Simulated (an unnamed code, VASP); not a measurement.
# Lu in VASP and in the unnamed code

INCAR

```
SYSTEM = Lu
  PREC = Accurate
  ENCUT = 600
  EDIFF = 1E-6
  ISMEAR = -1
  SIGMA = 0.1
  LREAL = .False.
  LASPH = .True.
  NELM = 120
  ALGO = Normal
  ISIF = 2
  LWAVE = .False.
  LCHARG = .False.
  GGA = RP
  NBANDS = 58
  GGA_COMPAT = .False.
```

Contents of KPOINTS:

```
Automatic mesh
0
Gamma
  12 12 4
  0 0 0
```

The input POSCAR:

```
Lu
1.0
    3.5317173097      0.0000000000      0.0000000000
   -1.7658586548      3.0585569092      0.0000000000
    0.0000000000      0.0000000000     11.3168802010
Lu
4
Direct
    0.0000000000      0.0000000000      0.0000000000
    0.0000000000      0.0000000000      0.5000000000
    0.3333333333      0.6666666667      0.2500000000
    0.6666666667      0.3333333333      0.7500000000
```

Input for the unnamed code:

```yaml
crystal:
  lattice:
    - [3.5317173097, 0.0, 0.0]
    - [-1.7658586548, 3.0585569092, 0.0]
    - [0.0, 0.0, 11.316880201]
  atoms:
    - { symbol: Lu, position: [0.0, 0.0, 0.0] }
    - { symbol: Lu, position: [0.0, 0.0, 0.5] }
    - { symbol: Lu, position: [0.3333333333, 0.6666666667, 0.25] }
    - { symbol: Lu, position: [0.6666666667, 0.3333333333, 0.75] }
hamiltonian:
  xc: rpbe
  pseudopotentials:
    kind: paw
    paw:
      Lu: "pseudopotentials/Lu.paw"
basis:
  ecutwfc: 420
  fft_grid_basis: typed
kpoints:
  mp_grid: { grid: [12, 12, 4], shift: [0, 0, 0] }
magnetization:
  spin_polarized: false
scf:
  occupations: { method: fermi_dirac, width: 0.1 }
  lower_state_search: "off"
output:
  stress: true
```

Alike in both runs: task single point; functional RPBE; k mesh 12 × 12 × 4; occupations fermi-dirac, width 0.1 eV; no spin polarisation.

```csv
,VASP,unnamed code
version,VASP 6.6.1,unnamed code
potentials or method,"VASP PAW PBE potentials, release 64 (Lu)","plane waves (420 eV) with PAW, scalar-relativistic"
plane-wave cutoff (eV),600,420
valence electrons in the cell,100,100
```

```csv
,VASP,unnamed code,unnamed code less VASP
pressure (GPa),0.1,0.0,-0.13
```

VASP's potentials were made for PBE, not for RPBE.

Spin-orbit coupling is off throughout.

Cost of the runs:

- unnamed code: 13 s of wall time on 2 threads of an Arm Neoverse V2, started by `dft run input.yaml --threads 2 --pin off --max-ram 5120MiB --backend cpu --events-out ev --progress --plain --runs-dir out`.

Each time is that of a single run on a host shared with other jobs, which can slow it. A run may also have computed things that aren't shown. The unnamed code was a development build. These times show the scale of the cost.
